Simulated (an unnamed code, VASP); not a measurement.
**P: VASP beside the unnamed code**

The input INCAR:

```
PREC = Accurate
ENCUT = 600
EDIFF = 1E-7
ISMEAR = 0
SIGMA = 0.1
LREAL = False
LASPH = True
NELM = 60
ALGO = Normal
ISIF = 3
LWAVE = False
LCHARG = False
GGA = PE
IBRION = 2
NSW = 90
EDIFFG = -0.04
```

The input KPOINTS:

```
Automatic mesh
0
Gamma
  6 6 6
```

File POSCAR:

```
P
1.0
    4.7801417400      2.7598161200      1.1136863500
   -4.7801417400      2.7598161200      1.1136863500
    0.0000000000     -5.5196322400      1.1136863500
P
6
Direct
    0.8062090300      0.1851480000      0.8062090300
    0.1937909700      0.1937909700      0.8148520000
    0.1851480000      0.8062090300      0.8062090300
    0.8148520000      0.1937909700      0.1937909700
    0.8062090300      0.8062090300      0.1851480000
    0.1937909700      0.8148520000      0.1937909700
```

Input for the unnamed code:

```yaml
crystal:
  lattice:
    - [4.78014174, 2.75981612, 1.11368635]
    - [-4.78014174, 2.75981612, 1.11368635]
    - [0.0, -5.51963224, 1.11368635]
  atoms:
    - { symbol: P, position: [0.80620903, 0.185148, 0.80620903] }
    - { symbol: P, position: [0.19379097, 0.19379097, 0.814852] }
    - { symbol: P, position: [0.185148, 0.80620903, 0.80620903] }
    - { symbol: P, position: [0.814852, 0.19379097, 0.19379097] }
    - { symbol: P, position: [0.80620903, 0.80620903, 0.185148] }
    - { symbol: P, position: [0.19379097, 0.814852, 0.19379097] }
basis:
  ecutwfc: 420
kpoints:
  mp_grid: { grid: [6, 6, 6] }
hamiltonian:
  xc: pbe
scf:
  occupations: { method: gaussian, width: 0.1 }
  lower_state_search: "off"
output:
  forces: true
  stress: true
  eigenvalues: true
relax:
  adjacent_minimum: "off"
  f_tol: 0.04
  max_steps: 70
  cell: { stress_tol: 0.4 }
```

Alike in both runs: task relaxation of cell and atoms; functional PBE; k mesh 6 × 6 × 6; occupations gaussian, width 0.1 eV; no spin polarisation.

|  | VASP | unnamed code |
| --- | --- | --- |
| version | VASP 6.6.1 | unnamed code |
| potentials or method | VASP PAW PBE potentials, release 64 (P), cutoff 600 eV | scalar-relativistic, plane waves, PAW |
| valence electrons in the cell | 30 | 30 |

VASP gave:

* gap on the k mesh at the Fermi level, each at its own relaxed structure (eV): none
* relaxed volume (Å³/atom): 23.78
* relaxed cell length with the largest relative difference (Å): 7.255

Q: Estimate the unnamed code's values.

A: gap on the k mesh at the Fermi level, each at its own relaxed structure (eV): none; relaxed volume (Å³/atom): 23.63; relaxed cell length with the largest relative difference (Å): 7.227.

A gap of «none» marks a metal or a gap that the smearing closes.

Noted on VASP's run: the volume moved by over 15 %.

Run times:

|  | VASP | unnamed code |
| --- | --- | --- |
| wall time | not given | 83 s |
| run on | 1 core | 1 thread |
| processor | virtual AMD Turin | Arm Neoverse V1 |
| launch command | `mpirun -np 1 vasp_std > vasp.out` | `dft run input.yaml --threads 1 --pin off --max-ram 2560MiB --backend cpu --events-out ev --progress --plain --runs-dir out` |

Each run was timed once on a host shared with other jobs, which can slow it. The unnamed code's time covers its whole relaxation, of 16 steps. The unnamed code was a development build.
